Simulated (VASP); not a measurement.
Here is a VASP 6.6.1 calculation.

File INCAR:

```
  ALGO = Normal
  DIPOL = 0.5 0.5 0.500
  EDIFF = 1E-6
  ENCUT = 400
  GGA = PE
  GGA_COMPAT = F
  IDIPOL = 3
  ISIF = 2
  ISMEAR = -1
  LASPH = T
  LCHARG = F
  LDIPOL = T
  LREAL = F
  LWAVE = F
  NBANDS = 39
  NELM = 120
  NELMDL = -8
  PREC = Accurate
  SIGMA = 0.05
```

File KPOINTS:

```
k-points
0
Gamma
  11 11 1
```

Contents of POSCAR:

```
PdPt
1.0
    2.7668025956      0.0000000000      0.0000000000
   -1.3834012978      2.3961213350      0.0000000000
    0.0000000000      0.0000000000     26.4009171702
Pt Pd
3 3
Direct
    0.3333333333      0.6666666667      0.2840810397
    0.0000000000      0.0000000000      0.4568162079
    0.6666666666      0.3333333333      0.6295513762
    0.6666666667      0.3333333333      0.3704486238
    0.3333333333      0.6666666667      0.5431837921
    0.0000000000      0.0000000000      0.7159189603
```

Potentials or basis: VASP PAW PBE potentials, release 64 (Pt, Pd).

Command:

```sh
$ cat potpaw_PBE.64/Pt/POTCAR potpaw_PBE.64/Pd/POTCAR > POTCAR
$ mpirun -np 1 vasp_std > vasp.out
```

**Question.** Predict the band gap on the k mesh.

**Answer.** Zero (band 30 reaches 3.28 eV, above the bottom of band 31 at 2.02 eV).

**Question.** Predict the largest force.

**Answer.** 0.236 eV/Å.

Forces in eV/Å, atoms in the order of the input:
```
Pt   0.000  0.000 -0.229
Pt   0.000  0.000  0.013
Pt   0.000  0.000 -0.139
Pd   0.000  0.000  0.144
Pd   0.000  0.000 -0.024
Pd   0.000  0.000  0.236
```

Caveat: spin-orbit coupling is left out, which moves the levels of the heavy elements.

Time and hardware: the PBE single point behind this (6 atoms in its input) took 6 min (wall time) on one MPI rank of AMD EPYC 7R43 (Zen 3). The host was shared with other jobs.
